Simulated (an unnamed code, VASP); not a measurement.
# Pb in VASP and in the unnamed code

POSCAR

```
Pb
1.0
    4.2893122621      0.0000000000      0.0000000000
   -2.1446561311      3.7146533838      0.0000000000
    0.0000000000      0.0000000000      2.6522274270
Pb
3
Direct
    0.0000000000      0.0000000000      0.0000000000
    0.3333333333      0.6666666667      0.5000000000
    0.6666666667      0.3333333333      0.5000000000
```

File INCAR.step1:

```
PREC     = Accurate       # precision mode
ENCUT    = 600            # plane-wave cutoff, eV
ISMEAR   = 0              # smearing method
SIGMA    = 0.1            # smearing width, eV
LREAL    = F              # projectors in reciprocal space
LASPH    = T              # aspherical terms in the spheres
NELM     = 60             # most SCF steps
GGA      = PE             # functional
ALGO     = Normal         # electronic algorithm
EDIFF    = 1E-4           # SCF threshold, eV
LWAVE    = T              # write WAVECAR
LCHARG   = F              # write CHGCAR
```

The input INCAR.step2:

```
PREC     = Accurate       # precision mode
ENCUT    = 600            # plane-wave cutoff, eV
EDIFF    = 1E-6           # SCF threshold, eV
ISMEAR   = 0              # smearing method
SIGMA    = 0.1            # smearing width, eV
LREAL    = F              # projectors in reciprocal space
LASPH    = T              # aspherical terms in the spheres
NELM     = 60             # most SCF steps
ALGO     = Normal         # electronic algorithm
ISIF     = 3              # what is computed and relaxed
LWAVE    = F              # write WAVECAR
LCHARG   = F              # write CHGCAR
METAGGA  = R2SCAN         # meta-GGA
LMIXTAU  = T            
IBRION   = 2              # ionic algorithm
NSW      = 80             # ionic steps
EDIFFG   = -0.05          # ionic threshold
ISTART   = 1
```

Contents of KPOINTS:

```
Automatic mesh
0
Gamma
  6 6 8
```

Input for the unnamed code:

```yaml
crystal:
  lattice:
    - [4.2893122621, 0.0, 0.0]
    - [-2.1446561311, 3.7146533838, 0.0]
    - [0.0, 0.0, 2.652227427]
  atoms:
    - { symbol: Pb, position: [0.0, 0.0, 0.0] }
    - { symbol: Pb, position: [0.3333333333, 0.6666666667, 0.5] }
    - { symbol: Pb, position: [0.6666666667, 0.3333333333, 0.5] }
basis:
  ecutwfc: 500
kpoints:
  mp_grid: { grid: [6, 6, 8] }
hamiltonian:
  xc: r2scan
scf:
  occupations: { method: gaussian, width: 0.1 }
output:
  forces: true
  stress: true
  eigenvalues: true
relax:
  adjacent_minimum: "off"
  f_tol: 0.05
  max_steps: 60
  cell: { stress_tol: 0.5 }
```

Alike in both runs: task relaxation of cell and atoms; functional r2SCAN; k mesh 6 × 6 × 8; occupations gaussian, width 0.1 eV; no spin polarisation.

```csv
,VASP,unnamed code
version,VASP 6.6.1,unnamed code
potentials or method,"VASP PAW PBE potentials, release 64 (Pb_d), cutoff 600 eV","scalar-relativistic, plane waves, PAW"
valence electrons in the cell,42,42
```

|  | VASP | unnamed code | unnamed code less VASP |
| --- | --- | --- | --- |
| gap on the k mesh at the Fermi level, each at its own relaxed structure (eV) | none | none | - |
| relaxed volume (Å³/atom) | 30.91 | 31.13 | +0.216 |
| relaxed length of the cell vector where the two differ most in proportion (Å) | 5.651 | 5.666 | +0.0151 |

VASP's potentials were made for PBE, not for r2SCAN. A gap of «none» marks a metal or a gap that the smearing closes.

Spin-orbit coupling is off throughout. Noted on VASP's run: the volume moved by over 15 %.

Time and hardware:

- unnamed code: 49 s of wall time on 1 thread of an Intel Xeon 6975P-C (Granite Rapids), started by `dft run input.yaml --threads 1 --pin off --max-ram 2560MiB --backend cpu --events-out ev --progress --plain --runs-dir out`.

Each time is that of a single run on a host shared with other jobs, which can slow it. The unnamed code's time covers its whole relaxation, of 12 steps. The unnamed code was a development build. These times show the scale of the cost.
